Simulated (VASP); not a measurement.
Set up this calculation in VASP 6.6.1, as the native input.

| Quantity | Value |
| --- | --- |
| Task | single point |
| Functional | PBE |
| Potentials or basis | VASP PAW PBE potentials, release 64 (Co, Ni, Ta_pv) |
| Cutoff | 400 eV |
| k mesh | 1 × 1 × 1, shifted |
| Occupations | fermi-dirac, width 0.2421 eV |
| Spin | no spin polarisation |
| Dipole correction | no |
| Mended | yes |
| Further INCAR settings | LREAL = Auto; ALGO = Normal; EDIFF = 1e-06; NBANDS = 92; ISYM = -1 |

The structure of Ta2Co7Ni7 lies in POSCAR:

```
Ta2Co7Ni7
1.0
    5.6289370000      0.2476520000      0.1288210000
    0.2476520000      5.7582790000     -0.1194910000
    0.1288210000     -0.1194910000      5.9706240000
Co Ni Ta
7 7 2
Direct
    0.5663451595      0.2279242521      0.5431869009
    0.4029077617      0.4496409369      0.9706578516
    0.1411773277      0.7231310379      0.1387729400
    0.5950911915      0.6793001939      0.6123855760
    0.8424255943      0.9093958048      0.8705856384
    0.1447492981      0.6679961871      0.7533610864
    0.3351344489      0.4340634451      0.3575008777
    0.4216135954      0.9837777739      0.8551719058
    0.5722577635      0.7536468129      0.1606179177
    0.3162428316      0.8893148086      0.4753994554
    0.8245788158      0.5142869700     -0.0269940635
    0.9037575316      0.5991858151      0.3821832296
    0.6318818440      0.1730472230      0.1603885850
    0.8773469148      0.9411365297      0.4584900403
    0.0267201838      0.2591140314      0.6925474915
    1.1063686934      0.1387663788      0.1750922202
```

One way to write it, as run:

INCAR

```
SYSTEM = Ta2Co7Ni7
  PREC = Accurate
  ENCUT = 400
  EDIFF = 1E-6
  ISMEAR = -1
  SIGMA = 0.2421
  LREAL = Auto
  LASPH = .TRUE.
  NELM = 120
  ALGO = Normal
  ISIF = 2
  LWAVE = .FALSE.
  LCHARG = .FALSE.
  GGA = PE
  ISYM = -1
  NBANDS = 92
  GGA_COMPAT = .FALSE.
```

KPOINTS

```
explicit points
1
Reciprocal
  0.25000000   0.25000000   0.25000000 1
```

Potentials or basis: VASP PAW PBE potentials, release 64 (Co, Ni, Ta_pv).

Launch:

```bash
$ cat potpaw_PBE.64/Co/POTCAR potpaw_PBE.64/Ni/POTCAR potpaw_PBE.64/Ta_pv/POTCAR > POTCAR
$ mpirun -np 1 vasp_std > vasp.out
```

It gave:

* Pressure: 7.1 GPa
* Largest force: 6.384 eV/Å
* Band gap on the k mesh: zero (an odd number of electrons rules out a gap without spin polarisation)

Caveat: the atoms stand as in a frame of molecular dynamics; spin-orbit coupling is left out, which moves the levels of the heavy elements; the run has no spin polarisation.

It took 100 s on 1 thread of Intel(R) Xeon(R) Platinum 8259CL CPU @ 2.50GHz (Skylake/Cascade Lake) (shared host), peak memory 0.25 GiB.
